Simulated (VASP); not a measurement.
# GaSb (P6_3/mmc) in VASP: further runs

The runs below take GaSb through single point, relaxation of cell and atoms, with PBE.

All numbers are computed with VASP 6.6.1; they aren't measurements. Logs are shortened: lines on timing, memory, paths and dates and some standing lists are left out, and cuts for length are marked.

## Step 1: The cell of the first run

It takes space group P6_3/mmc (No. 194, hexagonal). Conventional cell: a = 3.948 Å, b = 3.948 Å, c = 6.505 Å, α = 90.00°, β = 90.00°, γ = 120.00°. Within 3.7 Å of Ga (site symmetry -3m) lie 6 Sb at 2.80 Å and 2 Ga at 3.25 Å. Sb (site symmetry -6m2) has 6 Ga at 2.80 Å within 3.7 Å.

## Step 2: Single point, PBE

INCAR

```
PREC     = Accurate       # precision mode
ENCUT    = 520            # plane-wave cutoff, eV
EDIFF    = 1E-6           # SCF threshold, eV
ISMEAR   = 0              # smearing method
SIGMA    = 0.1            # smearing width, eV
LREAL    = False          # projectors in reciprocal space
LASPH    = True           # aspherical terms in the spheres
NELM     = 80             # most SCF steps
ALGO     = Normal         # electronic algorithm
ISIF     = 2              # what is computed and relaxed
LWAVE    = False          # write WAVECAR
LCHARG   = False          # write CHGCAR
GGA      = PE             # functional
NBANDS   = 26             # bands
```

KPOINTS

```
regular mesh
0
Gamma
  6 6 4
```

POSCAR

```
GaSb
1.0
    3.9480000000      0.0000000000      0.0000000000
   -1.9740000000      3.4190682900      0.0000000000
    0.0000000000      0.0000000000      6.5046838500
Ga Sb
2 2
Direct
    0.0000000000      0.0000000000      0.0000000000
    0.0000000000      0.0000000000      0.5000000000
    0.3333333300      0.6666666700      0.7500000000
    0.6666666700      0.3333333300      0.2500000000
```

Potentials or basis: VASP PAW PBE potentials, release 64 (Ga_d, Sb).

On the command line:

```console
$ cat potpaw_PBE.64/Ga_d/POTCAR potpaw_PBE.64/Sb/POTCAR > POTCAR
$ mpirun -np 1 vasp_std > vasp.out
```

OUTCAR:

```text
PREC = Accurate
   ENCUT = 520
   EDIFF = 1E-6
   ISMEAR = 0
   LREAL = False
   LASPH = True
   NELM = 80
   ISIF = 2
   GGA = PE

 ion  position               nearest neighbor table
   1  0.000  0.000  0.000-   3 2.80   4 2.80   3 2.80   4 2.80   4 2.80   3 2.80
   2  0.000  0.000  0.500-   3 2.80   4 2.80   3 2.80   4 2.80   4 2.80   3 2.80
   3  0.333  0.667  0.750-   1 2.80   2 2.80   1 2.80   2 2.80   1 2.80   2 2.80
   4  0.667  0.333  0.250-   1 2.80   2 2.80   1 2.80   2 2.80   1 2.80   2 2.80

  LATTYP: Found a hexagonal cell.
 ALAT       =     3.9480000000
 C/A-ratio  =     1.6475896277

  Lattice vectors:

 A1 = (   3.9480000000,   0.0000000000,   0.0000000000)
 A2 = (  -1.9740000000,   3.4190682900,   0.0000000000)
 A3 = (   0.0000000000,   0.0000000000,   6.5046838500)

Analysis of symmetry for initial positions (statically):
=====================================================================
 Subroutine PRICEL returns:
 Original cell was already a primitive cell.

 Routine SETGRP: Setting up the symmetry group for a
 hexagonal supercell.

 Subroutine GETGRP returns: Found 24 space group operations
 (whereof 12 operations were pure point group operations)
 out of a pool of 24 trial point group operations.

The static configuration has the point symmetry D_3d.
 The point group associated with its full space group is D_6h.

Analysis of symmetry for dynamics (positions and initial velocities):
=====================================================================
 Subroutine PRICEL returns:
 Original cell was already a primitive cell.

 Routine SETGRP: Setting up the symmetry group for a
 hexagonal supercell.

 Subroutine GETGRP returns: Found 24 space group operations
 (whereof 12 operations were pure point group operations)
 out of a pool of 24 trial point group operations.

The dynamic configuration has the point symmetry D_3d.
 The point group associated with its full space group is D_6h.

 Subroutine INISYM returns: Found 24 space group operations
 (whereof 12 operations are pure point group operations),
 and found     1 'primitive' translations

----------------------------------------------------------------------------------------

                                     Primitive cell

  volume of cell :      87.8034

  direct lattice vectors                    reciprocal lattice vectors
     3.948000000  0.000000000  0.000000000     0.253292806  0.146238670  0.000000000
    -1.974000000  3.419068290  0.000000000     0.000000000  0.292477340  0.000000000
     0.000000000  0.000000000  6.504683850     0.000000000  0.000000000  0.153735373

  length of vectors
     3.948000000  3.947999996  6.504683850     0.292477340  0.292477340  0.153735373

  position of ions in fractional coordinates (direct lattice)
     0.000000000  0.000000000  0.000000000
     0.000000000  0.000000000  0.500000000
     0.333333330  0.666666670  0.750000000
     0.666666670  0.333333330  0.250000000

  ion indices of the primitive-cell ions
   primitive index   ion index
                 1           1
                 2           2
                 3           3
                 4           4

----------------------------------------------------------------------------------------

 KPOINTS: regular mesh

Automatic generation of k-mesh.
 Grid dimensions read from file:
 generate k-points for:    6    6    4

 Generating k-lattice:

  Cartesian coordinates                     Fractional coordinates (reciprocal lattice)
     0.042215468  0.024373112  0.000000000     0.166666667  0.000000000  0.000000000
     0.000000000  0.048746223  0.000000000     0.000000000  0.166666667  0.000000000
     0.000000000  0.000000000  0.038433843     0.000000000  0.000000000  0.250000000

  Length of vectors
     0.048746223  0.048746223  0.038433843

  Shift w.r.t. Gamma in fractional coordinates (k-lattice)
     0.000000000  0.000000000  0.000000000

 Subroutine IBZKPT returns following result:
 ===========================================

 Found     21 irreducible k-points:

 Following reciprocal coordinates:
            Coordinates               Weight
  0.000000  0.000000  0.000000      1.000000
  0.166667 -0.000000  0.000000      6.000000
  0.333333 -0.000000  0.000000      6.000000
  0.500000 -0.000000  0.000000      3.000000
  0.166667  0.166667  0.000000      6.000000
  0.333333  0.166667  0.000000     12.000000
[... 13 lines left out ...]
  0.333333  0.166667  0.500000     12.000000
  0.333333  0.333333  0.500000      2.000000
   k-points           NKPTS =     21   k-points in BZ     NKDIM =     21   number of bands    NBANDS=     26
   number of dos      NEDOS =    301   number of ions     NIONS =      4
   total plane-waves  NPLWV =  43200
   dimension x,y,z NGX =    30 NGY =   30 NGZ =   48
   dimension x,y,z NGXF=    60 NGYF=   60 NGZF=   96
   ions per type =               2   2
   NGX,Y,Z   is equivalent  to a cutoff of  12.63, 12.63, 12.27 a.u.
[... 36 lines left out ...]
   GGA     = PE    functional components
   LHFCALC =     F    Hartree Fock is set to
   AEXX    =    0.0000 exact exchange contribution
   IVDW    =     0    specifies the selected vdW correction
   LEPSILON=     F    determine dielectric tensor
   LRPA    =     F    only Hartree local field effects (RPA)
 non-spin polarized calculation
 Gauss-broadening in eV      SIGMA  =   0.10
  energy-cutoff  :      520.00
  volume of cell :       87.80
 maximum number of plane-waves:      2394
 NGX is ok and might be reduce to    30

 number of electron      36.0000023 magnetization

 Free energy of the ion-electron system (eV)
  ---------------------------------------------------
  ext. energy  EPLUGINS =         0.00000000
  ---------------------------------------------------
  free energy    TOTEN  =       -13.62377198 eV

  energy without entropy =      -13.61774550  energy(sigma->0) =      -13.62075874

 E-fermi :   7.6257     XC(G=0): -10.6154

 val. band max:        7.5979264674   @ k =   0.0000   0.0000   0.0000
 cond. band min:       7.6542523263   @ k =   0.3333   0.3333   0.5000
 fundamental gap:      0.0563258589
 Fermi energy:         7.6256844015

 k-point     1 :       0.0000    0.0000    0.0000
  band No.  band energies     occupation
      1      -7.4570      2.00000
      2      -7.4420      2.00000
      3      -7.4420      2.00000
      4      -7.3874      2.00000
      5      -7.3874      2.00000
      6      -7.3738      2.00000
[... 18 lines left out ...]
     25      12.6460      0.00000
     26      13.0393      0.00000

 k-point     2 :       0.1667   -0.0000    0.0000
  band No.  band energies     occupation
      1      -7.4661      2.00000
      2      -7.4545      2.00000
      3      -7.4419      2.00000
      4      -7.3940      2.00000
      5      -7.3846      2.00000
      6      -7.3761      2.00000
[... 18 lines left out ...]
     25      12.9814      0.00000
     26      13.5702      0.00000

 k-point     3 :       0.3333   -0.0000    0.0000
  band No.  band energies     occupation
      1      -7.5120      2.00000
      2      -7.4499      2.00000
      3      -7.4440      2.00000
      4      -7.4081      2.00000
      5      -7.3811      2.00000
      6      -7.3805      2.00000
[... 18 lines left out ...]
     25      15.0745      0.00000
     26      15.8715      0.00000

 k-point     4 :       0.5000   -0.0000    0.0000
  band No.  band energies     occupation
      1      -7.5339      2.00000
      2      -7.4477      2.00000
      3      -7.4458      2.00000
      4      -7.4153      2.00000
      5      -7.3838      2.00000
      6      -7.3791      2.00000
[... 18 lines left out ...]
     25      14.9938      0.00000
     26      15.5082      0.00000
[... 409 lines left out ...]
      1      -7.4499      2.00000
      2      -7.4499      2.00000
      3      -7.4151      2.00000
      4      -7.4151      2.00000
      5      -7.3869      2.00000
      6      -7.3869      2.00000
[... 18 lines left out ...]
     25      13.6371      0.00000
     26      13.6371      0.00000

 k-point    20 :       0.3333    0.1667    0.5000
  band No.  band energies     occupation
      1      -7.4670      2.00000
      2      -7.4670      2.00000
      3      -7.4191      2.00000
      4      -7.4191      2.00000
      5      -7.3824      2.00000
      6      -7.3824      2.00000
[... 18 lines left out ...]
     25      15.2530      0.00000
     26      15.2530      0.00000

 k-point    21 :       0.3333    0.3333    0.5000
  band No.  band energies     occupation
      1      -7.4643      2.00000
      2      -7.4643      2.00000
      3      -7.4281      2.00000
      4      -7.4281      2.00000
      5      -7.3788      2.00000
      6      -7.3788      2.00000
[... 18 lines left out ...]
     25      15.1375      0.00000
     26      15.1376      0.00000

------------------------ aborting loop because EDIFF is reached ----------------------------------------

  FORCE on cell =-STRESS in cart. coord.  units (eV):
  Direction    XX          YY          ZZ          XY          YZ          ZX
  --------------------------------------------------------------------------------------
  -------------------------------------------------------------------------------------
  Total        4.2608836      4.2608835      5.5497219      0.0000000      0.0000000     -0.0000000
  in kB       77.7497741     77.7497739    101.2676407      0.0000000      0.0000000     -0.0000000
  external PRESSURE =      85.5890629 kB  Pullay stress =       0.0000000 kB

 VOLUME and BASIS-vectors are now :
 -----------------------------------------------------------------------------
  energy-cutoff  :      520.00
  volume of cell :       87.80
      direct lattice vectors                 reciprocal lattice vectors
     3.948000000  0.000000000  0.000000000     0.253292806  0.146238670  0.000000000
    -1.974000000  3.419068290  0.000000000     0.000000000  0.292477340  0.000000000
     0.000000000  0.000000000  6.504683850     0.000000000  0.000000000  0.153735373

 POSITION                                       TOTAL-FORCE (eV/Angst)
 -----------------------------------------------------------------------------------
      0.00000      0.00000      0.00000         0.000000      0.000000      0.000000
      0.00000      0.00000      3.25234         0.000000      0.000000      0.000000
     -0.00000      2.27938      4.87851         0.000000      0.000000      0.000000
      1.97400      1.13969      1.62617        -0.000000      0.000000      0.000000
 -----------------------------------------------------------------------------------
    total drift:                               -0.000000     -0.000000      0.000000

  FREE ENERGIE OF THE ION-ELECTRON SYSTEM (eV)
  ---------------------------------------------------
  free  energy   TOTEN  =       -13.6237719809 eV

  energy  without entropy=      -13.6177454979  energy(sigma->0) =      -13.62075874
```

It took 23 s on 1 thread of AMD EPYC 9R45 (Zen 5), shared host; peak memory 0.18 GiB.

What came out:

```
Free energy            : -13.6238 eV
Pressure               : 8.6 GPa
Band gap on the k mesh : zero (bands 18 and 19 overlap by 4.02 eV)
```

Caveat: the cell stands under pressure; spin-orbit coupling is left out, which moves the levels of the heavy elements.

## Step 3: Single point, PBE

This run uses another cell than the first one, of 24.58 Å³/atom.

INCAR

```
SYSTEM = GaSb
PREC = Accurate
ENCUT = 520
EDIFF = 1E-6
ISMEAR = 0
SIGMA = 0.1
LREAL = .FALSE.
LASPH = .TRUE.
NELM = 100
ALGO = Normal
ISIF = 2
LWAVE = .FALSE.
LCHARG = .TRUE.
GGA = PE
LELF = .TRUE.
LVHAR = .TRUE.
NBANDS = 26
```

KPOINTS

```
regular mesh
0
G
  6 6 4
  0 0 0
```

POSCAR

```
GaSb
1.0
    4.0046909147      0.0000000000      0.0000000000
   -2.0023454573      3.4681640664      0.0000000000
    0.0000000000      0.0000000000      7.0776401553
Ga Sb
2 2
Direct
    0.0000000000      0.0000000000      0.0000000000
    0.0000000000      0.0000000000      0.5000000000
    0.3333333333      0.6666666667      0.7500000000
    0.6666666667      0.3333333333      0.2500000000
```

Potentials or basis: VASP PAW PBE potentials, release 64 (Ga_d, Sb).

On the command line:

```console
$ cat potpaw_PBE.64/Ga_d/POTCAR potpaw_PBE.64/Sb/POTCAR > POTCAR
$ mpirun -np 1 vasp_std > vasp.out
```

Run time: 27 s. Hardware: 1 thread of AMD EPYC 9R45 (Zen 5), shared host; peak memory 0.19 GiB.

The run converged. Its results:

| Quantity | Value |
| --- | --- |
| Free energy | -13.9108 eV |
| Pressure | 0.0 GPa |
| Band gap on the k mesh | zero (bands 18 and 19 overlap by 3.71 eV) |

Stress tensor (GPa, compression positive):
```
 0.13  0.00  0.00
 0.00  0.13  0.00
 0.00  0.00 -0.23
```

Levels at points of the mesh, in eV from the Fermi level:
```tsv
k point	band 16	band 17	band 18	band 19	band 20	band 21
(0.00, 0.00, 0.00)	0.27	0.27	0.86	0.86	2.92	3.84
(0.50, 0.00, 0.00)	-3.67	-1.97	0.47	1.03	1.05	2.31
(0.00, 0.00, 0.50)	0.58	0.58	0.58	1.94	1.94	3.85
(0.50, 0.00, 0.50)	-1.67	-1.17	-1.17	-1.17	-1.17	2.94
```

Caveat: spin-orbit coupling is left out, which moves the levels of the heavy elements.

## Step 4: Relaxation of cell and atoms, PBE

INCAR

```
SYSTEM = GaSb
  PREC = Accurate
  ENCUT = 600
  EDIFF = 1E-6
  ISMEAR = 0
  SIGMA = 0.1
  LREAL = .False.
  LASPH = .True.
  NELM = 60
  ALGO = Normal
  ISIF = 3
  LWAVE = .False.
  LCHARG = .False.
  GGA = PE
  IBRION = 2
  NSW = 90
  EDIFFG = -0.04
```

KPOINTS

```
Automatic mesh
0
Gamma
  6 6 4
  0 0 0
```

POSCAR

```
GaSb
1.0
    3.9480000000      0.0000000000      0.0000000000
   -1.9740000000      3.4190682900      0.0000000000
    0.0000000000      0.0000000000      6.5046838500
Ga Sb
2 2
Direct
    0.0000000000      0.0000000000      0.0000000000
    0.0000000000      0.0000000000      0.5000000000
    0.3333333300      0.6666666700      0.7500000000
    0.6666666700      0.3333333300      0.2500000000
```

On the command line:

```console
$ cat potpaw_PBE.64/Ga_d/POTCAR potpaw_PBE.64/Sb/POTCAR > POTCAR
$ mpirun -np 1 vasp_std > vasp.out
```

Run time: 66 s. Hardware: 1 thread of AMD EPYC 9R45 (Zen 5), shared host; peak memory 0.22 GiB.

The run converged. Its results:

```yaml
Free_energy: -13.8929 eV
Relaxed_volume: 24.72 Å³/atom
Relaxed_cell: a = 4.093 Å, b = 4.093 Å, c = 6.816 Å, α = 90.00°, β = 90.00°, γ = 120.00°
Space_group_after_relaxing_to_0.1_Å: P6_3/mmc (No. 194)
Energy_gained_by_relaxing: 67.3 meV/atom
Ionic_steps: 3
Pressure_after_relaxing: 0.0 GPa
Band_gap_on_the_k_mesh: zero (bands 18 and 19 overlap by 3.45 eV)
```

Stress tensor (GPa, compression positive):
```
-0.16  0.00  0.00
 0.00 -0.16  0.00
 0.00  0.00  0.26
```

The path:
```tsv
step	energy change (eV)	largest force (eV/Å)	pressure (GPa)	volume (Å³)
1	0.0000	0.0000	8.54	87.80
2	-0.2357	0.0000	-2.19	103.52
3	-0.2693	0.0000	-0.02	98.87
```

Final structure:
```
Ga Sb
1.0
     4.09284    0.00000    0.00000
    -2.04642    3.54451    0.00000
     0.00000    0.00000    6.81556
Ga Sb
2 2
Direct
  0.00000 0.00000 0.00000
  0.00000 0.00000 0.50000
  0.33333 0.66667 0.75000
  0.66667 0.33333 0.25000
```

Levels at points of the mesh, in eV from the Fermi level:
| k point | band 16 | band 17 | band 18 | band 19 | band 20 | band 21 |
| --- | --- | --- | --- | --- | --- | --- |
| (0.00, 0.00, 0.00) | -0.09 | 0.14 | 0.51 | 0.51 | 2.36 | 3.64 |
| (0.50, 0.00, 0.00) | -3.60 | -2.26 | 0.40 | 0.94 | 1.03 | 2.22 |
| (0.00, 0.00, 0.50) | 0.25 | 0.25 | 0.25 | 1.51 | 1.51 | 3.56 |
| (0.50, 0.00, 0.50) | -1.61 | -1.40 | -1.40 | -0.80 | -0.80 | 2.95 |

Caveat: spin-orbit coupling is left out, which moves the levels of the heavy elements.

## Step 5: Single point, PBE

This run uses another cell than the first one, of 24.55 Å³/atom.

INCAR

```
SYSTEM = GaSb
PREC     = Accurate       ! precision mode
ENCUT    = 520            ! plane-wave cutoff, eV
EDIFF    = 1E-6           ! SCF threshold, eV
ISMEAR   = 0              ! smearing method
SIGMA    = 0.1            ! smearing width, eV
LREAL    = .False.        ! projectors in reciprocal space
LASPH    = .True.         ! aspherical terms in the spheres
NELM     = 100            ! most SCF steps
ALGO     = Normal         ! electronic algorithm
ISIF     = 2              ! what is computed and relaxed
LWAVE    = .False.        ! write WAVECAR
LCHARG   = .False.        ! write CHGCAR
GGA      = PE             ! functional
NBANDS   = 26             ! bands
```

KPOINTS

```
regular mesh
0
Gamma
  15 15 8
  0 0 0
```

POSCAR

```
GaSb
1.0
    3.9787897561      0.0000000000      0.0000000000
   -1.9893948780      3.4457330051      0.0000000000
    0.0000000000      0.0000000000      7.1621462160
Ga Sb
2 2
Direct
    0.0000000000      0.0000000000      0.0000000000
    0.0000000000      0.0000000000      0.5000000000
    0.3333333333      0.6666666667      0.7500000000
    0.6666666667      0.3333333333      0.2500000000
```

On the command line:

```console
$ cat potpaw_PBE.64/Ga_d/POTCAR potpaw_PBE.64/Sb/POTCAR > POTCAR
$ mpirun -np 1 vasp_std > vasp.out
```

Run time: 2.3 min. Hardware: 1 thread of AMD EPYC 9R45 (Zen 5), shared host; peak memory 0.4 GiB.

Results (log left out):

* Free energy: -13.8644 eV
* Pressure: 0.0 GPa
* Band gap on the k mesh: zero (bands 18 and 19 overlap by 3.82 eV)

Levels at points of the mesh, in eV from the Fermi level:
```
           k point  band 15  band 16  band 17  band 18  band 19  band 20  band 21  band 22
(0.00, 0.00, 0.00)    -0.58     0.45     0.45     1.03     1.03     3.16     3.97     3.97
(0.00, 0.00, 0.50)     0.76     0.76     0.76     0.76     2.12     2.12     4.01     4.01
```

Caveat: spin-orbit coupling is left out, which moves the levels of the heavy elements.

## Step 6: Single point, PBE

This run uses another cell than the first one, of 24.55 Å³/atom.

INCAR

```
PREC = Accurate
ENCUT = 520
EDIFF = 1E-6
ISMEAR = 0
SIGMA = 0.1
LREAL = False
LASPH = True
NELM = 80
ALGO = Normal
ISIF = 2
LWAVE = False
LCHARG = False
GGA = PE
NBANDS = 26
```

KPOINTS

```
Automatic mesh
0
Gamma
  15 15 8
```

POSCAR is that of step 5.

Potentials or basis: VASP PAW PBE potentials, release 64 (Ga_d, Sb).

On the command line:

```console
$ cat potpaw_PBE.64/Ga_d/POTCAR potpaw_PBE.64/Sb/POTCAR > POTCAR
$ mpirun -np 1 vasp_std > vasp.out
```

It took 2.3 min on 1 thread of AMD EPYC 9R45 (Zen 5), shared host; peak memory 0.4 GiB.

It converged, with:

| Item | Value |
| --- | --- |
| Free energy | -13.8644 eV |
| Pressure | 0.0 GPa |
| Band gap on the k mesh | zero (bands 18 and 19 overlap by 3.82 eV) |

Levels at points of the mesh, in eV from the Fermi level:
```
           k point  band 16  band 17  band 18  band 19  band 20  band 21
(0.00, 0.00, 0.00)     0.45     0.45     1.03     1.03     3.16     3.97
(0.00, 0.00, 0.50)     0.76     0.76     0.76     2.12     2.12     4.01
```

Caveat: spin-orbit coupling is left out, which moves the levels of the heavy elements.

## Step 7: Overview

```tsv
task	cell	k mesh	cutoff (eV)	gap on the mesh (eV)	pressure (GPa)
single point	a = 3.948, b = 3.948, c = 6.505 Å, angles 90.0, 90.0, 120.0°, 4 atoms	6 × 6 × 4	520	none	8.6
single point	a = 4.005, b = 4.005, c = 7.078 Å, angles 90.0, 90.0, 120.0°, 4 atoms	6 × 6 × 4	520	none	0.0
relaxation of cell and atoms	relaxed from a = 3.948, b = 3.948, c = 6.505 Å, angles 90.0, 90.0, 120.0°, 4 atoms	6 × 6 × 4	600	none	0.0
single point	a = 3.979, b = 3.979, c = 7.162 Å, angles 90.0, 90.0, 120.0°, 4 atoms	15 × 15 × 8	520	none	0.0
```

Alike in all rows: level PBE; potentials or basis VASP PAW PBE potentials, release 64 (Ga_d, Sb); no spin polarisation; smearing gaussian 0.1 eV.

Caveats: spin-orbit coupling is left out, which moves the levels of the heavy elements; the cell stands under pressure (at least some runs).

Absolute energies hang on the potentials; compare differences alone.

The gap in the log of VASP goes by the Fermi energy; the results here count the filled bands.